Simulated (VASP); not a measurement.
The system is MgO.

```
Mg O
1.0
     0.00000    2.10850    2.10850
     2.10850    0.00000    2.10850
     2.10850    2.10850    0.00000
Mg O
1 1
Direct
  0.00000 0.00000 0.00000
  0.50000 0.50000 0.50000
```

Program: VASP 6.6.1. Alike in all runs: task single point; potentials or basis VASP PAW PBE potentials, release 64 (Mg, O); no spin polarisation; cell as given; k mesh 4 × 4 × 4; cutoff (eV) 520; smearing gaussian 0.01 eV.

Question: Order these runs on this cell by their band gap on the k mesh, lowest first.
A. level PBE-based global hybrid with 20 % exact exchange; share of exact exchange 0.2
B. level PBE-based global hybrid with 35 % exact exchange; share of exact exchange 0.35
C. level PBE-based global hybrid with 5 % exact exchange; share of exact exchange 0.05

Answer: C (5.18 eV), A (6.70 eV), B (8.24 eV).

Caveats: all runs use coarse meshes.

Run times: 3 timed runs behind this (inputs of 2 atoms) needed 93 s to 2.4 min of wall time each, on one MPI rank of Intel Xeon 8259CL. Launch command: `mpirun -np 1 vasp_std > vasp.out`. The hosts were shared with other jobs, which can slow a run.
